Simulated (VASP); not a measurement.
CsSnI3:

```
CELL_PARAMETERS angstrom
6.20570 0.00000 0.00000
0.00000 6.20570 0.00000
0.00000 0.00000 6.20570
ATOMIC_POSITIONS crystal
Cs 0.00000 0.00000 0.00000
I 0.50000 0.50000 0.00000
I 0.50000 0.00000 0.50000
I 0.00000 0.50000 0.50000
Sn 0.50000 0.50000 0.50000
```

Base run:

| Property | Result |
| --- | --- |
| Program | VASP 6.6.1 |
| Functional | PBE |
| Potentials or basis | VASP PAW PBE potentials, release 64 (Cs_sv, I, Sn_d) |
| Cutoff | 500 eV |
| k mesh | 4 × 4 × 4 |
| Occupations | fermi-dirac, width 0.02 eV |
| Spin | no spin polarisation |

Its results: band gap on the k mesh 0.30 eV; pressure 0.8 GPa.

Question: The run is repeated on the same cell with these changes: k mesh from 4 × 4 × 4 to 2 × 2 × 2; occupations from fermi-dirac, width 0.02 eV to gaussian, width 0.01 eV. What comes out?

Answer: Band gap on the k mesh 0.24 eV; pressure 2.1 GPa.

Caveats: some runs use coarse meshes; semilocal functionals underestimate gaps, and a narrow one can read as zero; spin-orbit coupling is left out, which moves the levels of the heavy elements.

A k mesh can miss the band edges.

Time and hardware: of two timed runs behind this (PBE single point; inputs of 5 atoms), the shorter needed 52 s of wall time and the longer 1.7 min, on one MPI rank of Intel Xeon 8481C. Launch command: `mpirun -np 1 vasp_std > vasp.out`. The hosts were shared with other jobs.
